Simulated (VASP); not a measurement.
Set up this calculation in VASP 6.6.1, as the native input.

```
Task                   : single point
Functional             : r2SCAN
Potentials or basis    : VASP PAW PBE potentials, release 64 (Sn_d)
Cutoff                 : 550 eV
k mesh                 : 22 × 22 × 22
Occupations            : gaussian, width 0.15 eV
Spin                   : no spin polarisation
Dipole correction      : no
Further INCAR settings : ALGO = Normal; EDIFF = 1e-06; NBANDS = 13
```

Sn:

```
CELL_PARAMETERS angstrom
-1.98585 1.98585 1.98585
1.98585 -1.98585 1.98585
1.98585 1.98585 -1.98585
ATOMIC_POSITIONS crystal
Sn 0.00000 0.00000 0.00000
```

This cell differs from its parent crystal: strain +0.050 along x and y, +0.050 along z.

One way to write it, as run:

POSCAR

```
Sn
1.0
   -1.9858500898      1.9858500898      1.9858500898
    1.9858500898     -1.9858500898      1.9858500898
    1.9858500898      1.9858500898     -1.9858500898
Sn
1
Direct
    0.0000000000      0.0000000000      0.0000000000
```

INCAR.step1

```
SYSTEM = Sn
ALGO = Normal
EDIFF = 1E-5
ENCUT = 550
GGA = PE
GGA_COMPAT = .FALSE.
ISMEAR = 0
LASPH = .TRUE.
LCHARG = .FALSE.
LREAL = .FALSE.
LWAVE = .TRUE.
NBANDS = 13
NELM = 120
PREC = Accurate
SIGMA = 0.15
```

INCAR.step2

```
SYSTEM = Sn
ALGO = Normal
EDIFF = 1E-6
ENCUT = 550
GGA_COMPAT = .FALSE.
ISIF = 2
ISMEAR = 0
ISTART = 1
LASPH = .TRUE.
LCHARG = .TRUE.
LELF = .TRUE.
LMIXTAU = .TRUE.
LREAL = .FALSE.
LVHAR = .TRUE.
LWAVE = .FALSE.
METAGGA = R2SCAN
NBANDS = 13
NELM = 120
PREC = Accurate
SIGMA = 0.15
```

KPOINTS

```
k-points
0
G
  22 22 22
  0 0 0
```

Potentials or basis: VASP PAW PBE potentials, release 64 (Sn_d).

Launch:

```console
$ cat potpaw_PBE.64/Sn_d/POTCAR > POTCAR
$ cp INCAR.step1 INCAR
$ mpirun -np 1 vasp_std > vasp.out
$ cp INCAR.step2 INCAR
$ mpirun -np 1 vasp_std > vasp.out
```

It gave:

* Pressure: -5.5 GPa
* Band gap on the k mesh: zero (bands 7 and 8 overlap by 9.22 eV)

Caveat: the cell differs from its parent crystal (strain +0.050 along x and y, +0.050 along z); the cell stands under tension; the PAW data sets were made with another functional, which shifts forces and pressure a little; spin-orbit coupling is left out, which moves the levels of the heavy elements.

Wall time 15 min on 1 thread of Oxide Virtual Turin-like Processor, on a shared host, peak memory 0.23 GiB.
